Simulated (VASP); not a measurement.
# PbO (CsCl type) (Pm-3m) in VASP: a series of runs

The runs below take PbO (CsCl type) through single point, with PBE.

Everything below comes from runs of VASP 6.6.1. Logs are shortened: lines on timing, memory, paths and dates and some standing lists are left out, and cuts for length are marked.

## (1) The cell of the first run

The structure is cubic, space group Pm-3m (No. 221). Conventional cell: a = 2.984 Å, b = 2.984 Å, c = 2.984 Å, α = 90.00°, β = 90.00°, γ = 90.00°. Within 3.4 Å of Pb (site symmetry m-3m) lie 8 O at 2.58 Å and 6 Pb at 2.98 Å. Within 3.4 Å of O (site symmetry m-3m) lie 8 Pb at 2.58 Å and 6 O at 2.98 Å.

## (2) Single point, PBE (13.29 Å³/atom)

The input, INCAR:

```
ALGO = Normal
EDIFF = 1E-6
ENCUT = 600
GGA = PE
GGA_COMPAT = False
ISIF = 2
ISMEAR = -1
LASPH = True
LCHARG = True
LELF = True
LREAL = False
LVHAR = True
LWAVE = False
NBANDS = 17
NELM = 120
PREC = Accurate
SIGMA = 0.05
```

The input, KPOINTS:

```
k-points
0
Gamma
  13 13 13
```

The input, POSCAR:

```
PbO
1.0
    2.9842610322      0.0000000000      0.0000000000
    0.0000000000      2.9842610322      0.0000000000
    0.0000000000      0.0000000000      2.9842610322
Pb O
1 1
Direct
    0.0000000000      0.0000000000      0.0000000000
    0.5000000000      0.5000000000      0.5000000000
```

Potentials or basis: VASP PAW PBE potentials, release 64 (Pb_d, O).

Command:

```sh
$ cat potpaw_PBE.64/Pb_d/POTCAR potpaw_PBE.64/O/POTCAR > POTCAR
$ mpirun -np 1 vasp_std > vasp.out
```

OUTCAR:

```text
EDIFF = 1E-6
   ENCUT = 600
   GGA = PE
   ISIF = 2
   ISMEAR = -1
   LASPH = True
   LREAL = False
   NELM = 120
   PREC = Accurate

 ion  position               nearest neighbor table
   1  0.000  0.000  0.000-   2 2.58   2 2.58   2 2.58   2 2.58   2 2.58   2 2.58   2 2.58   2 2.58

   2  0.500  0.500  0.500-   1 2.58   1 2.58   1 2.58   1 2.58   1 2.58   1 2.58   1 2.58   1 2.58

  LATTYP: Found a simple cubic cell.
 ALAT       =     2.9842610322

  Lattice vectors:

 A1 = (   2.9842610322,   0.0000000000,   0.0000000000)
 A2 = (   0.0000000000,   2.9842610322,   0.0000000000)
 A3 = (   0.0000000000,   0.0000000000,   2.9842610322)

Analysis of symmetry for initial positions (statically):
=====================================================================
 Subroutine PRICEL returns:
 Original cell was already a primitive cell.

 Routine SETGRP: Setting up the symmetry group for a
 simple cubic supercell.

 Subroutine GETGRP returns: Found 48 space group operations
 (whereof 48 operations were pure point group operations)
 out of a pool of 48 trial point group operations.

The static configuration has the point symmetry O_h .

Analysis of symmetry for dynamics (positions and initial velocities):
=====================================================================
 Subroutine PRICEL returns:
 Original cell was already a primitive cell.

 Routine SETGRP: Setting up the symmetry group for a
 simple cubic supercell.

 Subroutine GETGRP returns: Found 48 space group operations
 (whereof 48 operations were pure point group operations)
 out of a pool of 48 trial point group operations.

The dynamic configuration has the point symmetry O_h .

 Subroutine INISYM returns: Found 48 space group operations
 (whereof 48 operations are pure point group operations),
 and found     1 'primitive' translations

----------------------------------------------------------------------------------------

                                     Primitive cell

  volume of cell :      26.5773

  direct lattice vectors                    reciprocal lattice vectors
     2.984261032  0.000000000  0.000000000     0.335091331  0.000000000  0.000000000
     0.000000000  2.984261032  0.000000000     0.000000000  0.335091331  0.000000000
     0.000000000  0.000000000  2.984261032     0.000000000  0.000000000  0.335091331

  length of vectors
     2.984261032  2.984261032  2.984261032     0.335091331  0.335091331  0.335091331

  position of ions in fractional coordinates (direct lattice)
     0.000000000  0.000000000  0.000000000
     0.500000000  0.500000000  0.500000000

  ion indices of the primitive-cell ions
   primitive index   ion index
                 1           1
                 2           2

----------------------------------------------------------------------------------------

 KPOINTS: k-points

Automatic generation of k-mesh.
 Grid dimensions read from file:
 generate k-points for:   13   13   13

 Generating k-lattice:

  Cartesian coordinates                     Fractional coordinates (reciprocal lattice)
     0.025776256  0.000000000  0.000000000     0.076923077  0.000000000  0.000000000
     0.000000000  0.025776256  0.000000000     0.000000000  0.076923077  0.000000000
     0.000000000  0.000000000  0.025776256     0.000000000  0.000000000  0.076923077

  Length of vectors
     0.025776256  0.025776256  0.025776256

  Shift w.r.t. Gamma in fractional coordinates (k-lattice)
     0.000000000  0.000000000  0.000000000

 Subroutine IBZKPT returns following result:
 ===========================================

 Found     84 irreducible k-points:

 Following reciprocal coordinates:
            Coordinates               Weight
  0.000000  0.000000  0.000000      1.000000
  0.076923  0.000000  0.000000      6.000000
  0.153846  0.000000  0.000000      6.000000
  0.230769  0.000000  0.000000      6.000000
  0.307692  0.000000  0.000000      6.000000
  0.384615  0.000000  0.000000      6.000000
[... 16 lines left out ...]
  0.307692  0.307692  0.000000     12.000000
  0.384615  0.307692  0.000000     24.000000
 [... further k-points ...]
   k-points           NKPTS =     84   k-points in BZ     NKDIM =     84   number of bands    NBANDS=     17
   number of dos      NEDOS =    301   number of ions     NIONS =      2
   total plane-waves  NPLWV =  13824
   dimension x,y,z NGX =    24 NGY =   24 NGZ =   24
   dimension x,y,z NGXF=    48 NGYF=   48 NGZF=   48
   ions per type =               1   1
   NGX,Y,Z   is equivalent  to a cutoff of  13.37, 13.37, 13.37 a.u.
   NGXF,Y,Z  is equivalent  to a cutoff of  26.74, 26.74, 26.74 a.u.
 SYSTEM =  unknown system
   PREC   = accura    normal or accurate (medium, high low for compatibility)
   ISTART =      0    job   : 0-new  1-cont  2-samecut
   ICHARG =      2    charge: 1-file 2-atom 10-const
   ISPIN  =      1    spin polarized calculation?
   LNONCOLLINEAR =      F non collinear calculations
   LSORBIT =      F    spin-orbit coupling
   LASPH  =      T    aspherical Exc in radial PAW
   ENCUT  =  600.0 eV  44.10 Ry    6.64 a.u.   5.96  5.96  5.96*2*pi/ulx,y,z
   NELM   =    120;   NELMIN=  2; NELMDL= -5     # of ELM steps
   EDIFF  = 0.1E-05   stopping-criterion for ELM
   LREAL  =      F    real-space projection
   EDIFFG = 0.1E-04   stopping-criterion for IOM
   NSW    =      0    number of steps for IOM
   IBRION =     -1    ionic relax: 0-MD 1-quasi-New 2-CG
   NFREE  =      0    steps in history (QN), initial steepest desc. (CG)
   ISIF   =      2    stress and relaxation
   ISYM   =      2    0-nonsym 1-usesym 2-fastsym
   POTIM  = 0.5000    time-step for ionic-motion
   TEBEG  =    0.0;   TEEND  =   0.0 temperature during run
   PSTRESS=    0.0 pullay stress
   NELECT =      20.0000    total number of electrons
   NUPDOWN=      -1.0000    fix difference up-down
   EMIN   =  10.00;   EMAX   =-10.00  energy-range for DOS
   EFERMI =   0.00;   METHOD = LEGACY
   ISMEAR =    -1;   SIGMA  =   0.05  broadening in eV -4-tet -1-fermi 0-gaus
   EFERMI_NEDOS =   21; number of points for ismear=-14 and -15
   IALGO  =     38    algorithm
   IMIX   =      4    mixing-type and parameters
     AMIX     =   0.40;   BMIX     =  1.00
     AMIX_MAG =   1.60;   BMIX_MAG =  1.00
  volume/ion in A,a.u.               =      13.29        89.68
  Fermi-wavevector in a.u.,A,eV,Ry     =   1.489069  2.813932 30.168540  2.217325
  Thomas-Fermi vector in A             =   2.602024
   LORBIT       =      0    0 simple, 1 ext, 2 COOP (PROOUT), +10 PAW based schemes
   GGA     = PE    functional components
   LHFCALC =     F    Hartree Fock is set to
   AEXX    =    0.0000 exact exchange contribution
   IVDW    =     0    specifies the selected vdW correction
   LEPSILON=     F    determine dielectric tensor
   LRPA    =     F    only Hartree local field effects (RPA)
 non-spin polarized calculation
  energy-cutoff  :      600.00
  volume of cell :       26.58
 maximum number of plane-waves:       912
 NGX is ok and might be reduce to    24

 number of electron      19.9999998 magnetization

 Free energy of the ion-electron system (eV)
  ---------------------------------------------------
  ext. energy  EPLUGINS =         0.00000000
  ---------------------------------------------------
  free energy    TOTEN  =        -9.16098635 eV

  energy without entropy =       -9.16088751  energy(sigma->0) =       -9.16093693

 E-fermi :  10.4315     XC(G=0): -12.3839

 val. band max:       10.1859921127   @ k =   0.4615   0.0769   0.0769
 cond. band min:      10.6540305220   @ k =   0.4615   0.4615   0.4615
 fundamental gap:      0.4680384093
 Fermi energy:        10.4315405720

 k-point     1 :       0.0000    0.0000    0.0000
  band No.  band energies     occupation
      1      -8.8760      2.00000
      2      -7.3293      2.00000
      3      -7.3293      2.00000
      4      -6.1712      2.00000
      5      -6.1712      2.00000
      6      -6.1712      2.00000
[... 9 lines left out ...]
     16      29.5538      0.00000
     17      29.5538      0.00000

 k-point     2 :       0.0769    0.0000    0.0000
  band No.  band energies     occupation
      1      -8.8185      2.00000
      2      -7.3253      2.00000
      3      -7.2865      2.00000
      4      -6.1922      2.00000
      5      -6.1922      2.00000
      6      -6.1695      2.00000
[... 9 lines left out ...]
     16      29.0530      0.00000
     17      29.4542      0.00000

 k-point     3 :       0.1538    0.0000    0.0000
  band No.  band energies     occupation
      1      -8.6539      2.00000
      2      -7.3141      2.00000
      3      -7.1682      2.00000
      4      -6.2497      2.00000
      5      -6.2497      2.00000
      6      -6.1648      2.00000
[... 9 lines left out ...]
     16      28.0165      0.00000
     17      29.3186      0.00000

 k-point     4 :       0.2308    0.0000    0.0000
  band No.  band energies     occupation
      1      -8.4060      2.00000
      2      -7.2982      2.00000
      3      -7.0041      2.00000
      4      -6.3294      2.00000
      5      -6.3294      2.00000
      6      -6.1581      2.00000
[... 9 lines left out ...]
     16      26.9513      0.00000
     17      29.4000      0.00000
[... 343 lines left out ...]
      1      -8.0717      2.00000
      2      -7.0677      2.00000
      3      -6.4829      2.00000
      4      -6.3938      2.00000
      5      -6.2768      2.00000
      6      -5.8878      2.00000
[... 9 lines left out ...]
     16      26.8430      0.00000
     17      29.1649      0.00000

 k-point    23 :       0.3077    0.3077    0.0000
  band No.  band energies     occupation
      1      -8.1724      2.00000
      2      -7.0535      2.00000
      3      -6.4341      2.00000
      4      -6.3811      2.00000
      5      -6.3557      2.00000
      6      -5.9134      2.00000
[... 9 lines left out ...]
     16      27.2525      0.00000
     17      28.2379      0.00000

 k-point    24 :       0.3846    0.3077    0.0000
  band No.  band energies     occupation
      1      -8.2062      2.00000
      2      -7.0209      2.00000
      3      -6.4308      2.00000
      4      -6.3545      2.00000
      5      -6.2823      2.00000
      6      -5.7178      2.00000
[... 9 lines left out ...]
     16      27.1436      0.00000
     17      28.3020      0.00000

 [... further k-points ...]

------------------------ aborting loop because EDIFF is reached ----------------------------------------

  FORCE on cell =-STRESS in cart. coord.  units (eV):
  Direction    XX          YY          ZZ          XY          YZ          ZX
  --------------------------------------------------------------------------------------
  -------------------------------------------------------------------------------------
  Total        5.8151109      5.8151109      5.8151109      0.0000000      0.0000000      0.0000000
  in kB      350.5566085    350.5566085    350.5566085      0.0000000      0.0000000      0.0000000
  external PRESSURE =     350.5566085 kB  Pullay stress =       0.0000000 kB

 VOLUME and BASIS-vectors are now :
 -----------------------------------------------------------------------------
  energy-cutoff  :      600.00
  volume of cell :       26.58
      direct lattice vectors                 reciprocal lattice vectors
     2.984261032  0.000000000  0.000000000     0.335091331  0.000000000  0.000000000
     0.000000000  2.984261032  0.000000000     0.000000000  0.335091331  0.000000000
     0.000000000  0.000000000  2.984261032     0.000000000  0.000000000  0.335091331

 POSITION                                       TOTAL-FORCE (eV/Angst)
 -----------------------------------------------------------------------------------
      0.00000      0.00000      0.00000         0.000000      0.000000      0.000000
      1.49213      1.49213      1.49213         0.000000      0.000000      0.000000
 -----------------------------------------------------------------------------------
    total drift:                                0.000000      0.000000     -0.000000

  FREE ENERGIE OF THE ION-ELECTRON SYSTEM (eV)
  ---------------------------------------------------
  free  energy   TOTEN  =        -9.1609863474 eV

  energy  without entropy=       -9.1608875068  energy(sigma->0) =       -9.16093693
```

Wall time 31 s (1 thread of Intel Xeon 8481C, shared host); peak memory 0.17 GiB.

What came out:

```yaml
Free_energy: -9.1610 eV
Pressure: 35.1 GPa
Band_gap_on_the_k_mesh: 0.47 eV (least direct gap 0.85 eV)
```

Levels at points of the mesh, in eV from the valence-band top:
```tsv
k point	band 8	band 9	band 10	band 11	band 12	band 13
(0.00, 0.00, 0.00)	-2.80	-2.80	-2.80	10.15	10.15	10.15
```

Caveat: the cell stands under pressure; spin-orbit coupling is left out, which moves the levels of the heavy elements; an odd mesh through Γ misses points on the zone boundary, where band edges can lie.

(Part 1 of 2 ends here.)
